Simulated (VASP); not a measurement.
Crystal: ScAlN2.

```xyz
4
Lattice="3.8730 0.0000 0.0000 -1.9365 3.3541 0.0000 0.0000 0.0000 4.3544" Properties=species:S:1:pos:R:3 pbc="T T T"
Sc    0.0000    0.0000    2.1772
Al    0.0000    0.0000    0.0000
N     0.0000    2.2361    2.1772
N     1.9365    1.1180    2.1772
```

The cell was generated, and may not be a known phase.

```yaml
Program: VASP 6.6.1
Task: relaxation of cell and atoms
Functional: PBE
Potentials_or_basis: VASP PAW PBE potentials, release 64 (Sc_sv, Al, N_h)
Cutoff: 1330 eV
k_mesh: 6 × 6 × 4
Occupations: gaussian, width 0.1 eV
Spin: no spin polarisation
```

At the start: pressure 19.6 GPa; volume 14.14 Å³/atom.

Q: How do energy, volume and symmetry change on relaxing?

A: Over 4 steps the energy falls by 725.2 meV/atom and the volume is 18.16 Å³/atom (+28.4 %); space group P6/mmm (No. 191, to 0.1 Å) before and after.

The path:
```
step  energy change (eV)  largest force (eV/Å)  pressure (GPa)  volume (Å³)
   1              0.0000                0.0000           19.60        56.57
   2             -2.8660                0.0000            1.02        70.01
   3             -2.8866                0.0000            0.66        70.90
   4             -2.9006                0.0000            0.06        72.66
```

Final structure:
```xyz
4
Lattice="3.7661 0.0000 0.0000 -1.8830 3.2615 0.0000 0.0000 0.0000 5.9150" Properties=species:S:1:pos:R:3 pbc="T T T"
Sc    0.0000    0.0000    2.9575
Al    0.0000    0.0000    0.0000
N     0.0000    2.1744    2.9575
N     1.8830    1.0872    2.9575
```

Caveat: the k points lie up to 0.32 Å⁻¹ apart in the final cell, too coarse for converged energies and pressures of a metal; the volume moved by over 15 % at a fixed basis, so the end points are rough.

Cost: the PBE cell relaxation behind this (4 atoms in its input) took 3.3 min on one MPI rank of Intel Xeon Platinum 8488C (Sapphire Rapids). Command: `mpirun -np 1 vasp_std > vasp.out`. The host was shared with other jobs.
